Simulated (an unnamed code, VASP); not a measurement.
## In3TeMo3 in VASP and in the unnamed code

```
In Te Mo
1.0
     2.85366    1.64756    5.33940
    -2.85366    1.64756    5.33940
     0.00000   -3.29512    5.33940
In Te Mo
3 1 3
Cartesian
  1.4268 0.8238 2.6697
  0.0000 -1.6476 2.6697
  -1.4268 0.8238 2.6697
  0.0000 0.0000 0.0000
  -1.4268 -0.8238 5.3394
  0.0000 1.6476 5.3394
  1.4268 -0.8238 5.3394
```

Change from the starting cell: species swapped into the NbZn3Ga3 type (R-3m, No. 166).

Alike in both runs: functional PBE; k mesh 3 × 3 × 3; occupations gaussian, width 0.2 eV; no spin polarisation.

The unnamed code relaxed the structure, and its values are those at the end. VASP's run is a single point on that final structure, the one shown.

|  | VASP | unnamed code |
| --- | --- | --- |
| version | VASP 6.6.1 | unnamed code |
| potentials or method | VASP PAW PBE potentials, release 64 (In_d, Te, Mo_sv) | scalar-relativistic, plane waves, PAW |
| plane-wave cutoff (eV) | 500 | 420 |
| valence electrons in the cell | 87 | 97 |

|  | VASP | unnamed code | unnamed code less VASP |
| --- | --- | --- | --- |
| gap on the k mesh at the Fermi level (eV) | none | none | - |
| pressure (GPa) | 0.1 | 0.0 | -0.06 |

A gap of «none» marks a metal or a gap that the smearing closes. VASP's potentials hold 87 valence electrons a cell and the unnamed code's 97, so a difference there can come from the potentials and not from the codes.

The k mesh is coarse, so the values compare programs but aren't converged. Spin-orbit coupling is off throughout.

Time and hardware:

- unnamed code: 24 s of wall time on 1 thread of an Arm Neoverse V2, started by `dft run input.yaml --threads 1 --pin off --max-ram 2560MiB --backend cpu --events-out ev --progress --plain --runs-dir out`.

Each run was timed once on a host shared with other jobs, which can slow it. The unnamed code's time covers its whole relaxation, of 5 steps. The unnamed code was a development build.
